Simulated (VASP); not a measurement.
A run of VASP 6.6.1 is set up as follows.

File INCAR:

```
SYSTEM = HgTe
PREC = Accurate ; ENCUT = 520
EDIFF = 1E-7 ; ISMEAR = 0
SIGMA = 0.15 ; LREAL = .False.
LASPH = .True. ; NELM = 80
ALGO = Normal ; ISIF = 2
LWAVE = .False. ; LCHARG = .False.
GGA = PE ; NBANDS = 36
```

Contents of KPOINTS:

```
regular mesh
0
Gamma
  16 16 6
  0 0 0
```

File POSCAR:

```
HgTe
1.0
    3.0715781730     -3.0715781730      0.0000000000
    3.0715781730      0.0000000000     -3.0715781730
    7.2978568843      7.2978568843      7.2978568843
Hg Te
3 3
Direct
    0.3333333333      0.3333333333      0.4910216163
    0.6666666667      0.6666666667      0.2104298186
    1.0000000000      0.0000000000      0.7716134139
    0.6666666667      0.6666666667      0.6313175151
    1.0000000000      0.0000000000      0.3507257174
    0.3333333333      0.3333333333      0.0701339198
```

Potentials or basis: VASP PAW PBE potentials, release 64 (Hg, Te).

Run with:

```sh
$ cat potpaw_PBE.64/Hg/POTCAR potpaw_PBE.64/Te/POTCAR > POTCAR
$ mpirun -np 1 vasp_std > vasp.out
```

Task: What does it give for the largest force?

Result: 0.620 eV/Å.

Task: Predict the band gap on the k mesh.

Result: Zero (band 27 reaches 3.04 eV, above the bottom of band 28 at 2.32 eV).

Stress tensor (GPa, compression positive):
```
-1.17 -0.37 -0.37
-0.37 -1.17 -0.37
-0.37 -0.37 -1.17
```

Caveat: spin-orbit coupling is left out, which moves the levels of the heavy elements.

Time and hardware: the PBE single point behind this (6 atoms in its input) took 23 min of wall time on one MPI rank of Intel Xeon 6975P-C. The host was shared with other jobs.
